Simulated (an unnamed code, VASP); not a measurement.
Nb: VASP beside the unnamed code

File INCAR:

```
PREC = Accurate
ENCUT = 600
EDIFF = 1E-6
ISMEAR = 0
SIGMA = 0.1
LREAL = False
LASPH = True
NELM = 60
ALGO = Normal
ISIF = 3
LWAVE = False
LCHARG = False
IBRION = 2
NSW = 100
EDIFFG = -0.002
```

The input KPOINTS:

```
Automatic mesh
0
Gamma
  16 16 16
```

Contents of POSCAR:

```
Nb
1.0
   -1.6265958826      1.6265958826      1.6265958826
    1.6265958826     -1.6265958826      1.6265958826
    1.6265958826      1.6265958826     -1.6265958826
Nb
1
Direct
    0.0000000000      0.0000000000      0.0000000000
```

Input for the unnamed code:

```yaml
crystal:
  lattice:
    - [-1.6265958826, 1.6265958826, 1.6265958826]
    - [1.6265958826, -1.6265958826, 1.6265958826]
    - [1.6265958826, 1.6265958826, -1.6265958826]
  atoms:
    - { symbol: Nb, position: [0.0, 0.0, 0.0] }
basis:
  ecutwfc: 420
kpoints:
  mp_grid: { grid: [16, 16, 16] }
hamiltonian:
  xc: lda
  pseudopotentials: { kind: paw, paw: { folder: soft_1 } }
scf:
  occupations: { method: gaussian, width: 0.1 }
output:
  forces: true
  stress: true
  eigenvalues: true
relax:
  adjacent_minimum: "off"
  f_tol: 0.002
  max_steps: 80
  cell: { stress_tol: 0.02 }
```

Alike in both runs: task relaxation of cell and atoms; functional LDA; k mesh 16 × 16 × 16; occupations gaussian, width 0.1 eV; no spin polarisation.

|  | VASP | unnamed code |
| --- | --- | --- |
| version | VASP 6.6.1 | unnamed code |
| potentials or method | VASP PAW LDA potentials, release 64 (Nb_sv), cutoff 600 eV | scalar-relativistic, plane waves, PAW |
| valence electrons in the cell | 13 | 13 |

```csv
,VASP,unnamed code,unnamed code less VASP
"gap on the k mesh at the Fermi level, each at its own relaxed structure (eV)",none,none,-
relaxed volume (Å³/atom),17.11,17.12,+0.006
relaxed cell length with the largest relative difference (Å),2.812,2.812,+0.0003
```

LDA's correlation is that of Perdew and Zunger in VASP and of Perdew and Wang (1992) in the unnamed code. A gap of «none» marks a metal or a gap that the smearing closes.

Run times:

|  | VASP | unnamed code |
| --- | --- | --- |
| wall time | not given | 2.7 s |
| run on | 1 core | 4 threads |
| processor | Intel Xeon 8259CL | Arm Neoverse V1 |
| launch command | `mpirun -np 1 vasp_std > vasp.out` | `dft run input.yaml --threads 4 --pin off --max-ram 10240MiB --backend cpu --events-out ev --progress --plain --runs-dir out` |

Each time is that of a single run on a host shared with other jobs, which can slow it. The unnamed code's time covers its whole relaxation, of 5 steps. The unnamed code was a development build.
